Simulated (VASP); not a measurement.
# MgSe (P6_3mc) in VASP: further runs

The runs below take MgSe through single point, with PBEsol.

Everything below comes from runs of VASP 6.6.1. Logs are shortened: lines on timing, memory, paths and dates and some standing lists are left out, and cuts for length are marked.

## 1. The cell of the first run

The structure is hexagonal, space group P6_3mc (No. 186). Conventional cell: a = 4.278 Å, b = 4.278 Å, c = 6.601 Å, α = 90.00°, β = 90.00°, γ = 120.00°. Within 3.3 Å of Mg (site symmetry 3m) lie 4 Se at 2.51 to 2.59 Å. Within 3.3 Å of Se (site symmetry 3m) lie 4 Mg at 2.51 to 2.59 Å.

## 2. Single point, PBEsol (26.15 Å³/atom, c/a of the conventional cell at fixed volume 1.5430)

The input, INCAR:

```
SYSTEM = MgSe
PREC     = Accurate       ! precision mode
ENCUT    = 600            ! plane-wave cutoff, eV
EDIFF    = 1E-6           ! SCF threshold, eV
ISMEAR   = 0              ! smearing method
SIGMA    = 0.05           ! smearing width, eV
LREAL    = .False.        ! projectors in reciprocal space
LASPH    = .True.         ! aspherical terms in the spheres
NELM     = 120            ! most SCF steps
ALGO     = Normal         ! electronic algorithm
ISIF     = 2              ! what is computed and relaxed
LWAVE    = .False.        ! write WAVECAR
LCHARG   = .False.        ! write CHGCAR
GGA      = PS             ! functional
NBANDS   = 16             ! bands
GGA_COMPAT= .False.
```

The input, KPOINTS:

```
Automatic mesh
0
Gamma
  6 6 4
  0 0 0
```

The input, POSCAR:

```
MgSe
1.0
    4.2779144554      0.0000000000      0.0000000000
   -2.1389572277      3.7047825936      0.0000000000
    0.0000000000      0.0000000000      6.6008220047
Mg Se
2 2
Direct
    0.6666666667      0.3333333333      0.4976091888
    0.3333333333      0.6666666667      0.9976091888
    0.6666666667      0.3333333333      0.8773908112
    0.3333333333      0.6666666667      0.3773908112
```

Potentials or basis: VASP PAW PBE potentials, release 64 (Mg, Se).

The run is started by

```
cat potpaw_PBE.64/Mg/POTCAR potpaw_PBE.64/Se/POTCAR > POTCAR
mpirun -np 1 vasp_std > vasp.out
```

OUTCAR:

```text
SYSTEM = MgSe
   PREC = Accurate
   ENCUT = 600
   EDIFF = 1E-6
   ISMEAR = 0
   LREAL = .False.
   LASPH = .True.
   NELM = 120
   ISIF = 2
   GGA = PS

 ion  position               nearest neighbor table
   1  0.667  0.333  0.498-   3 2.51   4 2.59   4 2.59   4 2.59
   2  0.333  0.667  0.998-   4 2.51   3 2.59   3 2.59   3 2.59
   3  0.667  0.333  0.877-   1 2.51   2 2.59   2 2.59   2 2.59
   4  0.333  0.667  0.377-   2 2.51   1 2.59   1 2.59   1 2.59

  LATTYP: Found a hexagonal cell.
 ALAT       =     4.2779144554
 C/A-ratio  =     1.5430000000

  Lattice vectors:

 A1 = (   4.2779144554,   0.0000000000,   0.0000000000)
 A2 = (  -2.1389572277,   3.7047825936,   0.0000000000)
 A3 = (   0.0000000000,   0.0000000000,   6.6008220047)

Analysis of symmetry for initial positions (statically):
=====================================================================
 Subroutine PRICEL returns:
 Original cell was already a primitive cell.

 Routine SETGRP: Setting up the symmetry group for a
 hexagonal supercell.

 Subroutine GETGRP returns: Found 12 space group operations
 (whereof  6 operations were pure point group operations)
 out of a pool of 24 trial point group operations.

The static configuration has the point symmetry C_3v.
 The point group associated with its full space group is C_6v.

Analysis of symmetry for dynamics (positions and initial velocities):
=====================================================================
 Subroutine PRICEL returns:
 Original cell was already a primitive cell.

 Routine SETGRP: Setting up the symmetry group for a
 hexagonal supercell.

 Subroutine GETGRP returns: Found 12 space group operations
 (whereof  6 operations were pure point group operations)
 out of a pool of 24 trial point group operations.

The dynamic configuration has the point symmetry C_3v.
 The point group associated with its full space group is C_6v.

 Subroutine INISYM returns: Found 12 space group operations
 (whereof  6 operations are pure point group operations),
 and found     1 'primitive' translations

----------------------------------------------------------------------------------------

                                     Primitive cell

  volume of cell :     104.6147

  direct lattice vectors                    reciprocal lattice vectors
     4.277914455  0.000000000  0.000000000     0.233758765  0.134960686  0.000000000
    -2.138957228  3.704782594  0.000000000     0.000000000  0.269921372  0.000000000
     0.000000000  0.000000000  6.600822005     0.000000000  0.000000000  0.151496283

  length of vectors
     4.277914455  4.277914455  6.600822005     0.269921372  0.269921372  0.151496283

  position of ions in fractional coordinates (direct lattice)
     0.666666667  0.333333333  0.497609189
     0.333333333  0.666666667  0.997609189
     0.666666667  0.333333333  0.877390811
     0.333333333  0.666666667  0.377390811

  ion indices of the primitive-cell ions
   primitive index   ion index
                 1           1
                 2           2
                 3           3
                 4           4

----------------------------------------------------------------------------------------

 KPOINTS: Automatic mesh

Automatic generation of k-mesh.
 Grid dimensions read from file:
 generate k-points for:    6    6    4

 Generating k-lattice:

  Cartesian coordinates                     Fractional coordinates (reciprocal lattice)
     0.038959794  0.022493448  0.000000000     0.166666667 -0.000000000  0.000000000
     0.000000000  0.044986895  0.000000000     0.000000000  0.166666667  0.000000000
     0.000000000  0.000000000  0.037874071     0.000000000  0.000000000  0.250000000

  Length of vectors
     0.044986895  0.044986895  0.037874071

  Shift w.r.t. Gamma in fractional coordinates (k-lattice)
     0.000000000  0.000000000  0.000000000

 Subroutine IBZKPT returns following result:
 ===========================================

 Found     21 irreducible k-points:

 Following reciprocal coordinates:
            Coordinates               Weight
  0.000000  0.000000  0.000000      1.000000
  0.166667  0.000000  0.000000      6.000000
  0.333333  0.000000  0.000000      6.000000
  0.500000 -0.000000  0.000000      3.000000
  0.166667  0.166667  0.000000      6.000000
  0.333333  0.166667  0.000000     12.000000
[... 13 lines left out ...]
  0.333333  0.166667  0.500000     12.000000
  0.333333  0.333333  0.500000      2.000000
   k-points           NKPTS =     21   k-points in BZ     NKDIM =     21   number of bands    NBANDS=     16
   number of dos      NEDOS =    301   number of ions     NIONS =      4
   total plane-waves  NPLWV =  69984
   dimension x,y,z NGX =    36 NGY =   36 NGZ =   54
   dimension x,y,z NGXF=    72 NGYF=   72 NGZF=  108
   ions per type =               2   2
   NGX,Y,Z   is equivalent  to a cutoff of  13.99, 13.99, 13.60 a.u.
   NGXF,Y,Z  is equivalent  to a cutoff of  27.98, 27.98, 27.20 a.u.
 SYSTEM =  MgSe
   PREC   = accura    normal or accurate (medium, high low for compatibility)
   ISTART =      0    job   : 0-new  1-cont  2-samecut
   ICHARG =      2    charge: 1-file 2-atom 10-const
   ISPIN  =      1    spin polarized calculation?
   LNONCOLLINEAR =      F non collinear calculations
   LSORBIT =      F    spin-orbit coupling
   LASPH  =      T    aspherical Exc in radial PAW
   ENCUT  =  600.0 eV  44.10 Ry    6.64 a.u.   8.54  8.54 13.18*2*pi/ulx,y,z
   NELM   =    120;   NELMIN=  2; NELMDL= -5     # of ELM steps
   EDIFF  = 0.1E-05   stopping-criterion for ELM
   LREAL  =      F    real-space projection
   EDIFFG = 0.1E-04   stopping-criterion for IOM
   NSW    =      0    number of steps for IOM
   IBRION =     -1    ionic relax: 0-MD 1-quasi-New 2-CG
   NFREE  =      0    steps in history (QN), initial steepest desc. (CG)
   ISIF   =      2    stress and relaxation
   ISYM   =      2    0-nonsym 1-usesym 2-fastsym
   POTIM  = 0.5000    time-step for ionic-motion
   TEBEG  =    0.0;   TEEND  =   0.0 temperature during run
   PSTRESS=    0.0 pullay stress
   NELECT =      16.0000    total number of electrons
   NUPDOWN=      -1.0000    fix difference up-down
   EMIN   =  10.00;   EMAX   =-10.00  energy-range for DOS
   EFERMI =   0.00;   METHOD = LEGACY
   ISMEAR =     0;   SIGMA  =   0.05  broadening in eV -4-tet -1-fermi 0-gaus
   EFERMI_NEDOS =   21; number of points for ismear=-14 and -15
   IALGO  =     38    algorithm
   IMIX   =      4    mixing-type and parameters
     AMIX     =   0.40;   BMIX     =  1.00
     AMIX_MAG =   1.60;   BMIX_MAG =  1.00
  volume/ion in A,a.u.               =      26.15       176.49
  Fermi-wavevector in a.u.,A,eV,Ry     =   0.875489  1.654434 10.428600  0.766480
  Thomas-Fermi vector in A             =   1.995167
   LORBIT       =      0    0 simple, 1 ext, 2 COOP (PROOUT), +10 PAW based schemes
   GGA     = PS    functional components
   LHFCALC =     F    Hartree Fock is set to
   AEXX    =    0.0000 exact exchange contribution
   IVDW    =     0    specifies the selected vdW correction
   LEPSILON=     F    determine dielectric tensor
   LRPA    =     F    only Hartree local field effects (RPA)
 non-spin polarized calculation
 Gauss-broadening in eV      SIGMA  =   0.05
  energy-cutoff  :      600.00
  volume of cell :      104.61
 maximum number of plane-waves:      3537
 NGX is ok and might be reduce to    36
   NGX = 17   NGY = 17   NGZ = 27

 number of electron      16.0000000 magnetization

 Free energy of the ion-electron system (eV)
  ---------------------------------------------------
  ext. energy  EPLUGINS =         0.00000000
  ---------------------------------------------------
  free energy    TOTEN  =       -16.00287537 eV

  energy without entropy =      -16.00287537  energy(sigma->0) =      -16.00287537

 E-fermi :   1.0224     XC(G=0):  -8.3611

 val. band max:        0.7667130817   @ k =   0.0000   0.0000   0.0000
 cond. band min:       3.2206849878   @ k =   0.0000   0.0000   0.0000
 fundamental gap:      2.4539719062
 Fermi energy:         1.0223933703

 k-point     1 :       0.0000    0.0000    0.0000
  band No.  band energies     occupation
      1     -11.0396      2.00000
      2     -10.3751      2.00000
      3      -2.6193      2.00000
      4       0.0434      2.00000
      5       0.0434      2.00000
      6       0.5767      2.00000
[... 8 lines left out ...]
     15       8.4730      0.00000
     16       9.1458      0.00000

 k-point     2 :       0.1667    0.0000    0.0000
  band No.  band energies     occupation
      1     -10.9315      2.00000
      2     -10.3328      2.00000
      3      -2.4225      2.00000
      4      -0.7430      2.00000
      5      -0.3020      2.00000
      6      -0.1753      2.00000
[... 8 lines left out ...]
     15       8.6527      0.00000
     16       8.7971      0.00000

 k-point     3 :       0.3333    0.0000    0.0000
  band No.  band energies     occupation
      1     -10.6755      2.00000
      2     -10.2702      2.00000
      3      -2.0413      2.00000
      4      -1.7250      2.00000
      5      -1.3356      2.00000
      6      -0.5164      2.00000
[... 8 lines left out ...]
     15       8.8812      0.00000
     16       9.8895      0.00000

 k-point     4 :       0.5000   -0.0000    0.0000
  band No.  band energies     occupation
      1     -10.4991      2.00000
      2     -10.2773      2.00000
      3      -2.3778      2.00000
      4      -1.7861      2.00000
      5      -1.3225      2.00000
      6      -0.6599      2.00000
[... 8 lines left out ...]
     15       9.3739      0.00000
     16      10.5970      0.00000

 k-point     5 :       0.1667    0.1667    0.0000
  band No.  band energies     occupation
      1     -10.7475      2.00000
      2     -10.2805      2.00000
      3      -2.0748      2.00000
      4      -1.3241      2.00000
      5      -1.3201      2.00000
      6      -0.4609      2.00000
[... 8 lines left out ...]
     15       9.0488      0.00000
     16       9.3459      0.00000

 k-point     6 :       0.3333    0.1667    0.0000
  band No.  band energies     occupation
      1     -10.5061      2.00000
      2     -10.2715      2.00000
      3      -2.1223      2.00000
      4      -1.7117      2.00000
      5      -1.3333      2.00000
      6      -1.0152      2.00000
[... 8 lines left out ...]
     15       8.9041      0.00000
     16      10.1988      0.00000
[... 210 lines left out ...]
 k-point    18 :       0.5000   -0.0000    0.5000
  band No.  band energies     occupation
      1     -10.3855      2.00000
      2     -10.3855      2.00000
      3      -2.5230      2.00000
      4      -2.5230      2.00000
      5      -0.2505      2.00000
      6      -0.2505      2.00000
[... 8 lines left out ...]
     15       9.5330      0.00000
     16       9.5330      0.00000

 k-point    19 :       0.1667    0.1667    0.5000
  band No.  band energies     occupation
      1     -10.5233      2.00000
      2     -10.5233      2.00000
      3      -1.9322      2.00000
      4      -1.9322      2.00000
      5      -0.3637      2.00000
      6      -0.3637      2.00000
[... 8 lines left out ...]
     15       8.8342      0.00000
     16       8.8342      0.00000

 k-point    20 :       0.3333    0.1667    0.5000
  band No.  band energies     occupation
      1     -10.3866      2.00000
      2     -10.3866      2.00000
      3      -2.3503      2.00000
      4      -2.3503      2.00000
      5      -0.7959      2.00000
      6      -0.7959      2.00000
[... 8 lines left out ...]
     15       9.2763      0.00000
     16       9.2763      0.00000

 k-point    21 :       0.3333    0.3333    0.5000
  band No.  band energies     occupation
      1     -10.3399      2.00000
      2     -10.3399      2.00000
      3      -2.2754      2.00000
      4      -2.2754      2.00000
      5      -1.3112      2.00000
      6      -1.3112      2.00000
[... 8 lines left out ...]
     15       9.3249      0.00000
     16       9.3249      0.00000

------------------------ aborting loop because EDIFF is reached ----------------------------------------

  FORCE on cell =-STRESS in cart. coord.  units (eV):
  Direction    XX          YY          ZZ          XY          YZ          ZX
  --------------------------------------------------------------------------------------
  -------------------------------------------------------------------------------------
  Total       -0.7194960     -0.7194960      1.6335643      0.0000000      0.0000000     -0.0000000
  in kB      -11.0190996    -11.0190996     25.0180790      0.0000000      0.0000000     -0.0000000
  external PRESSURE =       0.9932933 kB  Pullay stress =       0.0000000 kB

 VOLUME and BASIS-vectors are now :
 -----------------------------------------------------------------------------
  energy-cutoff  :      600.00
  volume of cell :      104.61
      direct lattice vectors                 reciprocal lattice vectors
     4.277914455  0.000000000  0.000000000     0.233758765  0.134960686  0.000000000
    -2.138957228  3.704782594  0.000000000     0.000000000  0.269921372  0.000000000
     0.000000000  0.000000000  6.600822005     0.000000000  0.000000000  0.151496283

 POSITION                                       TOTAL-FORCE (eV/Angst)
 -----------------------------------------------------------------------------------
      2.13896      1.23493      3.28463        -0.000000     -0.000000     -0.325556
     -0.00000      2.46986      6.58504         0.000000     -0.000000     -0.325556
      2.13896      1.23493      5.79150        -0.000000      0.000000      0.325556
     -0.00000      2.46986      2.49109         0.000000     -0.000000      0.325556
 -----------------------------------------------------------------------------------
    total drift:                               -0.000000     -0.000000     -0.000289

  FREE ENERGIE OF THE ION-ELECTRON SYSTEM (eV)
  ---------------------------------------------------
  free  energy   TOTEN  =       -16.0028753668 eV

  energy  without entropy=      -16.0028753668  energy(sigma->0) =      -16.00287537
```

It took 20 s on 1 thread of Intel Xeon 6975P-C (Granite Rapids), shared host; peak memory 0.25 GiB.

Results:

| Quantity | Value |
| --- | --- |
| Free energy | -16.0029 eV |
| Pressure | 0.1 GPa |
| Largest force | 0.326 eV/Å |
| Band gap on the k mesh | 2.45 eV |

Forces in eV/Å, atoms in the order of the input:
```
Mg   0.000  0.000 -0.326
Mg   0.000  0.000 -0.326
Se   0.000  0.000  0.326
Se   0.000  0.000  0.326
```

Stress tensor (GPa, compression positive):
```
-1.10  0.00  0.00
 0.00 -1.10  0.00
 0.00  0.00  2.50
```

Caveat: the cell differs from its parent crystal (c/a of the conventional cell at fixed volume 1.5430); the PAW data sets were made with another functional, which shifts forces and pressure a little.

## 3. Single point, PBEsol

The input, INCAR:

```
PREC = Accurate ; ENCUT = 600
EDIFF = 1E-6 ; ISMEAR = 0
SIGMA = 0.05 ; LREAL = F
LASPH = T ; NELM = 120
ALGO = Normal ; ISIF = 2
LWAVE = F ; LCHARG = F
GGA = PS ; NBANDS = 16
GGA_COMPAT = F
```

The input, KPOINTS:

```
Automatic mesh
0
Gamma
  6 6 4
```

The input, POSCAR:

```
MgSe
1.0
    4.1652712019      0.0000000000      0.0000000000
   -2.0826356009      3.6072306745      0.0000000000
    0.0000000000      0.0000000000      6.9626673410
Mg Se
2 2
Direct
    0.6666666667      0.3333333333      0.4386385054
    0.3333333333      0.6666666667      0.9386385054
    0.6666666667      0.3333333333      0.8773908112
    0.3333333333      0.6666666667      0.3773908112
```

Potentials or basis: VASP PAW PBE potentials, release 64 (Mg, Se).

The run is started by

```
cat potpaw_PBE.64/Mg/POTCAR potpaw_PBE.64/Se/POTCAR > POTCAR
mpirun -np 1 vasp_std > vasp.out
```

Wall time 21 s (1 thread of Intel Xeon 6975P-C (Granite Rapids), shared host); peak memory 0.25 GiB.

Results (log left out):

- Free energy: -15.4739 eV
- Pressure: 2.7 GPa
- Largest force: 0.749 eV/Å
- Band gap on the k mesh: 2.15 eV

Forces in eV/Å, atoms in the order of the input:
```
Mg   0.000  0.000  0.749
Mg   0.000  0.000  0.749
Se   0.000  0.000 -0.749
Se   0.000  0.000 -0.749
```

Stress tensor (GPa, compression positive):
```
 6.07  0.00  0.00
 0.00  6.07  0.00
 0.00  0.00 -4.09
```

Levels at points of the mesh, in eV from the valence-band top:
```
           k point  band 5  band 6  band 7  band 8  band 9  band 10  band 11  band 12
(0.00, 0.00, 0.00)   -1.08   -0.73   -0.73    0.00    2.15     3.47     6.34     6.34
(0.50, 0.00, 0.00)   -1.90   -1.78   -1.15   -0.91    3.66     4.06     4.69     6.88
(0.00, 0.00, 0.50)   -0.91   -0.91   -0.91   -0.91    3.70     3.70     6.53     6.53
(0.50, 0.00, 0.50)   -1.49   -1.49   -0.97   -0.97    3.59     3.59     4.83     4.83
```

Caveat: the cell differs from its parent crystal (atoms shifted along a free coordinate, c/a of the conventional cell at fixed volume 1.6716); the stress differs along the axes, from -4 to 6 GPa; the PAW data sets were made with another functional, which shifts forces and pressure a little.
